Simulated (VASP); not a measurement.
# PbO (Pbcm) in VASP: further runs, part 2 of 2

VASP 6.6.1.

## (4) Single point, PBE

This run uses another cell than the first one, of 20.22 Å³/atom.

INCAR

```
SYSTEM = PbO
PREC = Accurate
ENCUT = 520
EDIFF = 1E-7
ISMEAR = -1
SIGMA = 0.05
LREAL = .False.
LASPH = .True.
NELM = 100
ALGO = Normal
ISIF = 2
LWAVE = .False.
LCHARG = .True.
GGA = PE
LELF = .True.
LVHAR = .True.
NBANDS = 50
```

KPOINTS

```
regular mesh
0
Gamma
  5 5 6
  0 0 0
```

POSCAR

```
PbO
1.0
    5.9912449446      0.0000000000      0.0000000000
    0.0000000000      5.5833998156      0.0000000000
    0.0000000000      0.0000000000      4.8360236167
Pb O
4 4
Direct
    0.7690000000      0.5140000000      0.2500000000
    0.2310000000      0.4860000000      0.7500000000
    0.7690000000      0.9860000000      0.7500000000
    0.2310000000      0.0140000000      0.2500000000
    0.1320000000      0.5820000000      0.2500000000
    0.8680000000      0.4180000000      0.7500000000
    0.1320000000      0.9180000000      0.7500000000
    0.8680000000      0.0820000000      0.2500000000
```

Potentials or basis: VASP PAW PBE potentials, release 64 (Pb_d, O).

On the command line:

```
cat potpaw_PBE.64/Pb_d/POTCAR potpaw_PBE.64/O/POTCAR > POTCAR
mpirun -np 1 vasp_std > vasp.out
```

OUTCAR:

```text
SYSTEM = PbO
   PREC = Accurate
   ENCUT = 520
   EDIFF = 1E-7
   ISMEAR = -1
   LREAL = .False.
   LASPH = .True.
   NELM = 100
   ISIF = 2
   GGA = PE

 ion  position               nearest neighbor table
   1  0.769  0.514  0.250-   5 2.21   8 2.48   6 2.55   6 2.55   3 3.58   3 3.58   2 3.68   2 3.68
                             3 3.81   3 3.81   4 3.93   4 3.93   2 4.03   2 4.03
   2  0.231  0.486  0.750-   6 2.21   7 2.48   5 2.55   5 2.55   4 3.58   4 3.58   1 3.68   1 3.68
                             4 3.81   4 3.81   3 3.93   3 3.93   1 4.03   1 4.03
   3  0.769  0.986  0.750-   7 2.21   6 2.48   8 2.55   8 2.55   1 3.58   1 3.58   4 3.68   4 3.68
                             1 3.81   1 3.81   2 3.93   2 3.93   4 4.03   4 4.03
   4  0.231  0.014  0.250-   8 2.21   5 2.48   7 2.55   7 2.55   2 3.58   2 3.58   3 3.68   3 3.68
                             2 3.81   2 3.81   1 3.93   1 3.93   3 4.03   3 4.03
   5  0.132  0.582  0.250-   1 2.21   4 2.48   2 2.55   2 2.55
   6  0.868  0.418  0.750-   2 2.21   3 2.48   1 2.55   1 2.55
   7  0.132  0.918  0.750-   3 2.21   2 2.48   4 2.55   4 2.55
   8  0.868  0.082  0.250-   4 2.21   1 2.48   3 2.55   3 2.55

  LATTYP: Found a simple orthorhombic cell.
 ALAT       =     4.8360236167
 B/A-ratio  =     1.1545435379
 C/A-ratio  =     1.2388783471

  Lattice vectors:

 A1 = (   0.0000000000,   0.0000000000,  -4.8360236167)
 A2 = (   0.0000000000,   5.5833998156,   0.0000000000)
 A3 = (   5.9912449446,   0.0000000000,   0.0000000000)

Analysis of symmetry for initial positions (statically):
=====================================================================
 Subroutine PRICEL returns:
 Original cell was already a primitive cell.

 Routine SETGRP: Setting up the symmetry group for a
 simple orthorhombic supercell.

 Subroutine GETGRP returns: Found  8 space group operations
 (whereof  2 operations were pure point group operations)
 out of a pool of  8 trial point group operations.

The static configuration has the point symmetry S_2 .
[... 146 lines left out ...]
     AMIX     =   0.40;   BMIX     =  1.00
     AMIX_MAG =   1.60;   BMIX_MAG =  1.00
  volume/ion in A,a.u.               =      20.22       136.46
  Fermi-wavevector in a.u.,A,eV,Ry     =   1.294603  2.446446 22.803338  1.675998
  Thomas-Fermi vector in A             =   2.426176
   LORBIT       =      0    0 simple, 1 ext, 2 COOP (PROOUT), +10 PAW based schemes
   GGA     = PE    functional components
   LHFCALC =     F    Hartree Fock is set to
   AEXX    =    0.0000 exact exchange contribution
   IVDW    =     0    specifies the selected vdW correction
   LEPSILON=     F    determine dielectric tensor
   LRPA    =     F    only Hartree local field effects (RPA)
 non-spin polarized calculation
  energy-cutoff  :      520.00
  volume of cell :      161.77
 maximum number of plane-waves:      4376
 NGX is ok and might be reduce to    48

 number of electron      80.0000007 magnetization

 Free energy of the ion-electron system (eV)
  ---------------------------------------------------
  ext. energy  EPLUGINS =         0.00000000
  ---------------------------------------------------
  free energy    TOTEN  =       -42.40193886 eV

  energy without entropy =      -42.40193886  energy(sigma->0) =      -42.40193886

 E-fermi :   5.2053     XC(G=0):  -9.8525

 val. band max:        4.2444842040   @ k =   0.4000   0.2000   0.0000
 cond. band min:       6.1308098736   @ k =   0.4000   0.4000   0.3333
 fundamental gap:      1.8863256696
 Fermi energy:         5.2052576752

 k-point     1 :       0.0000    0.0000    0.0000
  band No.  band energies     occupation
      1     -12.8169      2.00000
      2     -12.7728      2.00000
      3     -12.6946      2.00000
      4     -12.6535      2.00000
      5     -11.3284      2.00000
      6     -11.2799      2.00000
[... 1261 lines left out ...]
     49      11.2513      0.00000
     50      11.5081      0.00000

 [... further k-points ...]
[... 5 lines left out ...]
  --------------------------------------------------------------------------------------
  -------------------------------------------------------------------------------------
  Total        0.6311682     -4.8002290     -2.6287794      0.0000000      0.0000000      0.0000000
  in kB        6.2510282    -47.5410014    -26.0351758      0.0000000      0.0000000      0.0000000
  external PRESSURE =     -22.4417163 kB  Pullay stress =       0.0000000 kB

 VOLUME and BASIS-vectors are now :
 -----------------------------------------------------------------------------
  energy-cutoff  :      520.00
  volume of cell :      161.77
      direct lattice vectors                 reciprocal lattice vectors
     5.991244945  0.000000000  0.000000000     0.166910218  0.000000000  0.000000000
     0.000000000  5.583399816  0.000000000     0.000000000  0.179102345  0.000000000
     0.000000000  0.000000000  4.836023617     0.000000000  0.000000000  0.206781455

 POSITION                                       TOTAL-FORCE (eV/Angst)
 -----------------------------------------------------------------------------------
      4.60727      2.86987      1.20901         0.413791     -1.009492      0.000000
      1.38398      2.71353      3.62702        -0.413791      1.009492      0.000000
      4.60727      5.50523      3.62702         0.413791      1.009492      0.000000
      1.38398      0.07817      1.20901        -0.413791     -1.009492     -0.000000
      0.79084      3.24954      1.20901         0.544630      0.283972     -0.000000
      5.20040      2.33386      3.62702        -0.544630     -0.283972      0.000000
      0.79084      5.12556      3.62702         0.544630     -0.283972     -0.000000
      5.20040      0.45784      1.20901        -0.544630      0.283972      0.000000
 -----------------------------------------------------------------------------------
    total drift:                                0.000000     -0.000000     -0.000000

  FREE ENERGIE OF THE ION-ELECTRON SYSTEM (eV)
  ---------------------------------------------------
  free  energy   TOTEN  =       -42.4019388593 eV

  energy  without entropy=      -42.4019388573  energy(sigma->0) =      -42.40193886
```

It took 8.4 min on 1 thread of Intel Xeon 8259CL, shared host; peak memory 0.38 GiB.

Results:

| Property | Result |
| --- | --- |
| Free energy | -42.4019 eV |
| Pressure | -2.2 GPa |
| Largest force | 1.091 eV/Å |
| Band gap on the k mesh | 1.89 eV (least direct gap 2.07 eV) |

Forces on the atoms (eV/Å):
```
Pb   0.414 -1.009  0.000
Pb  -0.414  1.009  0.000
Pb   0.414  1.009  0.000
Pb  -0.414 -1.009  0.000
O    0.545  0.284  0.000
O   -0.545 -0.284  0.000
O    0.545 -0.284  0.000
O   -0.545  0.284  0.000
```

Stress tensor (GPa, compression positive):
```
 0.63  0.00  0.00
 0.00 -4.75  0.00
 0.00  0.00 -2.60
```

Caveat: the stress differs along the axes, from -5 to 1 GPa; spin-orbit coupling is left out, which moves the levels of the heavy elements; forces of over 1 eV/Å act on the atoms, so gaps and moduli don't describe the material at rest. A hybrid or GW would open this gap; PBE tends to underestimate it.

## (5) Summary

| cell | gap on the mesh (eV) | pressure (GPa) | largest force (eV/Å) |
| --- | --- | --- | --- |
| a = 5.915, b = 5.512, c = 4.774 Å, 8 atoms | 1.94 | 0.7 | 0.93 |
| a = 5.953, b = 5.548, c = 4.805 Å, 8 atoms | 1.91 | -0.9 | 0.99 |
| a = 5.991, b = 5.583, c = 4.836 Å, 8 atoms | 1.89 | -2.2 | 1.09 |

Alike in all rows: task single point; level PBE; potentials or basis VASP PAW PBE potentials, release 64 (Pb_d, O); no spin polarisation; k mesh 5 × 5 × 6; cutoff (eV) 520; smearing fermi-dirac 0.05 eV.

Caveats: spin-orbit coupling is left out, which moves the levels of the heavy elements; the stress differs along the axes, from -3 to 4 GPa (at least some runs); the stress differs along the axes, from -4 to 2 GPa (at least some runs); the stress differs along the axes, from -5 to 1 GPa (at least some runs); forces of over 1 eV/Å act on the atoms, so gaps and moduli don't describe the material at rest (at least some runs).

Total energies depend on the potentials used, so only differences within one code and one set of settings carry meaning.
